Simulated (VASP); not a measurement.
# V (P6_3/mmc) in VASP: single point with PBE+D3(BJ)

Aim: the single point of V with PBE+D3(BJ).

All numbers are computed with VASP 6.6.1; they aren't measurements. Logs are shortened: lines on timing, memory, paths and dates and some standing lists are left out, and cuts for length are marked.

## Step 1: The cell of the first run

Symmetry: P6_3/mmc, No. 194, hexagonal system. Conventional cell: a = 2.692 Å, b = 2.692 Å, c = 4.397 Å, α = 90.00°, β = 90.00°, γ = 120.00°. V (site symmetry -6m2) has 12 V at 2.69 Å within 3.6 Å.

This isn't the form of V at room conditions, which is bcc.

## Step 2: Single point, PBE+D3(BJ)

File INCAR:

```
PREC = Accurate
ENCUT = 500
EDIFF = 1E-6
ISMEAR = 0
SIGMA = 0.1
LREAL = False
LASPH = True
NELM = 120
ALGO = Normal
ISIF = 2
LWAVE = False
LCHARG = False
GGA = PE
IVDW = 12
NBANDS = 20
GGA_COMPAT = False
```

File KPOINTS:

```
Automatic mesh
0
Gamma
  9 9 4
```

File POSCAR:

```
V
1.0
    2.6923490378      0.0000000000      0.0000000000
   -1.3461745189      2.3316426626      0.0000000000
    0.0000000000      0.0000000000      4.3966059788
V
2
Direct
    0.3333333333      0.6666666667      0.2500000000
    0.6666666667      0.3333333333      0.7500000000
```

Potentials or basis: VASP PAW PBE potentials, release 64 (V_sv).

Run with:

```console
$ cat potpaw_PBE.64/V_sv/POTCAR > POTCAR
$ mpirun -np 1 vasp_std > vasp.out
```

OUTCAR:

```text
PREC = Accurate
   ENCUT = 500
   EDIFF = 1E-6
   ISMEAR = 0
   LREAL = False
   LASPH = True
   NELM = 120
   ISIF = 2
   GGA = PE
   IVDW = 12
 IVDW          = 12

 ion  position               nearest neighbor table
   1  0.333  0.667  0.250-   2 2.69   2 2.69   2 2.69   2 2.69   2 2.69   2 2.69
   2  0.667  0.333  0.750-   1 2.69   1 2.69   1 2.69   1 2.69   1 2.69   1 2.69

  LATTYP: Found a hexagonal cell.
 ALAT       =     2.6923490378
 C/A-ratio  =     1.6330000000

  Lattice vectors:

 A1 = (   2.6923490378,   0.0000000000,   0.0000000000)
 A2 = (  -1.3461745189,   2.3316426626,   0.0000000000)
 A3 = (   0.0000000000,   0.0000000000,   4.3966059788)

Analysis of symmetry for initial positions (statically):
=====================================================================
 Subroutine PRICEL returns:
 Original cell was already a primitive cell.

 Routine SETGRP: Setting up the symmetry group for a
 hexagonal supercell.

 Subroutine GETGRP returns: Found 24 space group operations
 (whereof 12 operations were pure point group operations)
 out of a pool of 24 trial point group operations.

The static configuration has the point symmetry D_3d.
 The point group associated with its full space group is D_6h.

Analysis of symmetry for dynamics (positions and initial velocities):
=====================================================================
 Subroutine PRICEL returns:
 Original cell was already a primitive cell.

 Routine SETGRP: Setting up the symmetry group for a
 hexagonal supercell.

 Subroutine GETGRP returns: Found 24 space group operations
 (whereof 12 operations were pure point group operations)
 out of a pool of 24 trial point group operations.

The dynamic configuration has the point symmetry D_3d.
 The point group associated with its full space group is D_6h.

 Subroutine INISYM returns: Found 24 space group operations
 (whereof 12 operations are pure point group operations),
 and found     1 'primitive' translations

----------------------------------------------------------------------------------------

                                     Primitive cell

  volume of cell :      27.6001

  direct lattice vectors                    reciprocal lattice vectors
     2.692349038  0.000000000  0.000000000     0.371422868  0.214441093  0.000000000
    -1.346174519  2.331642663  0.000000000     0.000000000  0.428882185  0.000000000
     0.000000000  0.000000000  4.396605979     0.000000000  0.000000000  0.227448174

  length of vectors
     2.692349038  2.692349038  4.396605979     0.428882185  0.428882185  0.227448174

  position of ions in fractional coordinates (direct lattice)
     0.333333333  0.666666667  0.250000000
     0.666666667  0.333333333  0.750000000

  ion indices of the primitive-cell ions
   primitive index   ion index
                 1           1
                 2           2

----------------------------------------------------------------------------------------

 KPOINTS: Automatic mesh

Automatic generation of k-mesh.
 Grid dimensions read from file:
 generate k-points for:    9    9    4

 Generating k-lattice:

  Cartesian coordinates                     Fractional coordinates (reciprocal lattice)
     0.041269208  0.023826788  0.000000000     0.111111111  0.000000000  0.000000000
     0.000000000  0.047653576  0.000000000     0.000000000  0.111111111  0.000000000
     0.000000000  0.000000000  0.056862043     0.000000000  0.000000000  0.250000000

  Length of vectors
     0.047653576  0.047653576  0.056862043

  Shift w.r.t. Gamma in fractional coordinates (k-lattice)
     0.000000000  0.000000000  0.000000000

 Subroutine IBZKPT returns following result:
 ===========================================

 Found     36 irreducible k-points:

 Following reciprocal coordinates:
            Coordinates               Weight
  0.000000  0.000000  0.000000      1.000000
  0.111111  0.000000  0.000000      6.000000
  0.222222  0.000000  0.000000      6.000000
  0.333333  0.000000  0.000000      6.000000
  0.444444  0.000000  0.000000      6.000000
  0.111111  0.111111  0.000000      6.000000
[... 16 lines left out ...]
  0.333333  0.222222  0.250000     24.000000
  0.333333  0.333333  0.250000      4.000000
 [... further k-points ...]
   k-points           NKPTS =     36   k-points in BZ     NKDIM =     36   number of bands    NBANDS=     20
   number of dos      NEDOS =    301   number of ions     NIONS =      2
   total plane-waves  NPLWV =  12800
   dimension x,y,z NGX =    20 NGY =   20 NGZ =   32
   dimension x,y,z NGXF=    40 NGYF=   40 NGZF=   64
   ions per type =               2
   NGX,Y,Z   is equivalent  to a cutoff of  12.35, 12.35, 12.10 a.u.
   NGXF,Y,Z  is equivalent  to a cutoff of  24.70, 24.70, 24.20 a.u.
 SYSTEM =  unknown system
   PREC   = accura    normal or accurate (medium, high low for compatibility)
   ISTART =      0    job   : 0-new  1-cont  2-samecut
   ICHARG =      2    charge: 1-file 2-atom 10-const
   ISPIN  =      1    spin polarized calculation?
   LNONCOLLINEAR =      F non collinear calculations
   LSORBIT =      F    spin-orbit coupling
   LASPH  =      T    aspherical Exc in radial PAW
   ENCUT  =  500.0 eV  36.75 Ry    6.06 a.u.   4.91  4.91  8.02*2*pi/ulx,y,z
   NELM   =    120;   NELMIN=  2; NELMDL= -5     # of ELM steps
   EDIFF  = 0.1E-05   stopping-criterion for ELM
   LREAL  =      F    real-space projection
   EDIFFG = 0.1E-04   stopping-criterion for IOM
   NSW    =      0    number of steps for IOM
   IBRION =     -1    ionic relax: 0-MD 1-quasi-New 2-CG
   NFREE  =      0    steps in history (QN), initial steepest desc. (CG)
   ISIF   =      2    stress and relaxation
   ISYM   =      2    0-nonsym 1-usesym 2-fastsym
   POTIM  = 0.5000    time-step for ionic-motion
   TEBEG  =    0.0;   TEEND  =   0.0 temperature during run
   PSTRESS=    0.0 pullay stress
   NELECT =      26.0000    total number of electrons
   NUPDOWN=      -1.0000    fix difference up-down
   EMIN   =  10.00;   EMAX   =-10.00  energy-range for DOS
   EFERMI =   0.00;   METHOD = LEGACY
   ISMEAR =     0;   SIGMA  =   0.10  broadening in eV -4-tet -1-fermi 0-gaus
   EFERMI_NEDOS =   21; number of points for ismear=-14 and -15
   IALGO  =     38    algorithm
   IMIX   =      4    mixing-type and parameters
     AMIX     =   0.40;   BMIX     =  1.00
     AMIX_MAG =   1.60;   BMIX_MAG =  1.00
  volume/ion in A,a.u.               =      13.80        93.13
  Fermi-wavevector in a.u.,A,eV,Ry     =   1.604830  3.032689 35.041515  2.575479
  Thomas-Fermi vector in A             =   2.701272
   LORBIT       =      0    0 simple, 1 ext, 2 COOP (PROOUT), +10 PAW based schemes
   GGA     = PE    functional components
   LHFCALC =     F    Hartree Fock is set to
   AEXX    =    0.0000 exact exchange contribution
   IVDW    =    12    specifies the selected vdW correction
   LEPSILON=     F    determine dielectric tensor
   LRPA    =     F    only Hartree local field effects (RPA)
 non-spin polarized calculation
 Gauss-broadening in eV      SIGMA  =   0.10
  energy-cutoff  :      500.00
  volume of cell :       27.60
 maximum number of plane-waves:       718
 NGX is ok and might be reduce to    20

 number of electron      25.9999994 magnetization

 Free energy of the ion-electron system (eV)
  ---------------------------------------------------
  ext. energy  EPLUGINS =         0.00000000
  ---------------------------------------------------
  free energy    TOTEN  =       -17.41752312 eV

  energy without entropy =      -17.39904672  energy(sigma->0) =      -17.40828492

 E-fermi :   9.8071     XC(G=0): -12.7658

 val. band max:        9.7882578531   @ k =   0.3333   0.2222   0.0000
 cond. band min:       9.8217753545   @ k =   0.4444   0.1111   0.0000
 fundamental gap:      0.0335175013
 Fermi energy:         9.8070575776

 k-point     1 :       0.0000    0.0000    0.0000
  band No.  band energies     occupation
      1     -54.2622      2.00000
      2     -54.0945      2.00000
      3     -28.3945      2.00000
      4     -27.7443      2.00000
      5     -27.7443      2.00000
      6     -27.6383      2.00000
[... 12 lines left out ...]
     19      12.6257      0.00000
     20      12.6257      0.00000

 k-point     2 :       0.1111    0.0000    0.0000
  band No.  band energies     occupation
      1     -54.2448      2.00000
      2     -54.0860      2.00000
      3     -28.3610      2.00000
      4     -27.8192      2.00000
      5     -27.7676      2.00000
      6     -27.7152      2.00000
[... 12 lines left out ...]
     19      12.7143      0.00000
     20      13.7909      0.00000

 k-point     3 :       0.2222    0.0000    0.0000
  band No.  band energies     occupation
      1     -54.1993      2.00000
      2     -54.0659      2.00000
      3     -28.2694      2.00000
      4     -28.0107      2.00000
      5     -27.9036      2.00000
      6     -27.8241      2.00000
[... 12 lines left out ...]
     19      12.8584      0.00000
     20      15.7656      0.00000

 k-point     4 :       0.3333    0.0000    0.0000
  band No.  band energies     occupation
      1     -54.1432      2.00000
      2     -54.0469      2.00000
      3     -28.2298      2.00000
      4     -28.1454      2.00000
      5     -28.1081      2.00000
      6     -27.8854      2.00000
[... 12 lines left out ...]
     19      12.9501      0.00000
     20      17.9022      0.00000

 k-point     5 :       0.4444    0.0000    0.0000
  band No.  band energies     occupation
      1     -54.1008      2.00000
      2     -54.0400      2.00000
      3     -28.3726      2.00000
      4     -28.2373      2.00000
      5     -28.0364      2.00000
      6     -27.9242      2.00000
[... 12 lines left out ...]
     19      13.6081      0.00000
     20      16.4209      0.00000

 k-point     6 :       0.1111    0.1111    0.0000
  band No.  band energies     occupation
      1     -54.2133      2.00000
      2     -54.0718      2.00000
      3     -28.2984      2.00000
      4     -27.9319      2.00000
      5     -27.8834      2.00000
      6     -27.7783      2.00000
[... 12 lines left out ...]
     19      12.7802      0.00000
     20      15.2294      0.00000

 k-point     7 :       0.2222    0.1111    0.0000
  band No.  band energies     occupation
      1     -54.1623      2.00000
      2     -54.0524      2.00000
      3     -28.1896      2.00000
      4     -28.1210      2.00000
      5     -28.0520      2.00000
      6     -27.8632      2.00000
[... 12 lines left out ...]
     19      12.8367      0.00000
     20      17.2086      0.00000
[... 277 lines left out ...]
 k-point    20 :       0.3333    0.1111    0.2500
  band No.  band energies     occupation
      1     -54.1013      2.00000
      2     -54.0510      2.00000
      3     -28.3422      2.00000
      4     -28.2499      2.00000
      5     -27.9719      2.00000
      6     -27.9009      2.00000
[... 12 lines left out ...]
     19      13.4339      0.00000
     20      15.7402      0.00000

 k-point    21 :       0.4444    0.1111    0.2500
  band No.  band energies     occupation
      1     -54.0807      2.00000
      2     -54.0469      2.00000
      3     -28.4013      2.00000
      4     -28.3016      2.00000
      5     -27.9818      2.00000
      6     -27.8749      2.00000
[... 12 lines left out ...]
     19      14.1508      0.00000
     20      15.5798      0.00000

 k-point    22 :       0.2222    0.2222    0.2500
  band No.  band energies     occupation
      1     -54.1050      2.00000
      2     -54.0520      2.00000
      3     -28.2648      2.00000
      4     -28.2345      2.00000
      5     -27.9685      2.00000
      6     -27.9478      2.00000
[... 12 lines left out ...]
     19      13.6582      0.00000
     20      16.0269      0.00000

 k-point    23 :       0.3333    0.2222    0.2500
  band No.  band energies     occupation
      1     -54.0728      2.00000
      2     -54.0462      2.00000
      3     -28.3171      2.00000
      4     -28.2522      2.00000
      5     -28.0776      2.00000
      6     -27.9546      2.00000
[... 12 lines left out ...]
     19      15.1086      0.00000
     20      16.8144      0.00000

 k-point    24 :       0.3333    0.3333    0.2500
  band No.  band energies     occupation
      1     -54.0529      2.00000
      2     -54.0529      2.00000
      3     -28.2191      2.00000
      4     -28.2152      2.00000
      5     -28.2152      2.00000
      6     -28.0410      2.00000
[... 12 lines left out ...]
     19      17.2884      0.00000
     20      17.2885      0.00000

 [... further k-points ...]

------------------------ aborting loop because EDIFF is reached ----------------------------------------

 Edisp (eV)   -1.32505

 E8    (eV) :    -0.6195

  FORCE on cell =-STRESS in cart. coord.  units (eV):
  Direction    XX          YY          ZZ          XY          YZ          ZX
  --------------------------------------------------------------------------------------
  -------------------------------------------------------------------------------------
  Total      -1.83844    -1.83844    -0.00539     0.00000     0.00000     0.00000
  in kB    -106.72071  -106.72071    -0.31315     0.00000     0.00000     0.00000
  external pressure =      -71.25 kB  Pullay stress =        0.00 kB

 VOLUME and BASIS-vectors are now :
 -----------------------------------------------------------------------------
  energy-cutoff  :      500.00
  volume of cell :       27.60
      direct lattice vectors                 reciprocal lattice vectors
     2.692349038  0.000000000  0.000000000     0.371422868  0.214441093  0.000000000
    -1.346174519  2.331642663  0.000000000     0.000000000  0.428882185  0.000000000
     0.000000000  0.000000000  4.396605979     0.000000000  0.000000000  0.227448174

 POSITION                                       TOTAL-FORCE (eV/Angst)
 -----------------------------------------------------------------------------------
     -0.00000      1.55443      1.09915         0.000000     -0.000000      0.000000
      1.34617      0.77721      3.29745        -0.000000      0.000000      0.000000
 -----------------------------------------------------------------------------------
    total drift:                               -0.000000      0.000000     -0.000000

  FREE ENERGIE OF THE ION-ELECTRON SYSTEM (eV)
  ---------------------------------------------------
  free  energy   TOTEN  =       -18.7425760375 eV

  energy  without entropy=      -18.7240996409  energy(sigma->0) =      -18.73333784
```

Wall time 10 s (1 thread of Intel Xeon 8481C, shared host); peak memory 0.15 GiB.

What came out:

| Quantity | Value |
| --- | --- |
| Free energy | -18.7426 eV |
| Pressure | -7.1 GPa |
| Band gap on the k mesh | zero (bands 13 and 14 overlap by 1.96 eV) |
| Dispersion energy per atom | -0.663 eV |

Caveat: the stress differs along the axes, from -11 to -0 GPa.

The gap in the log of VASP goes by the Fermi energy; the results here count the filled bands.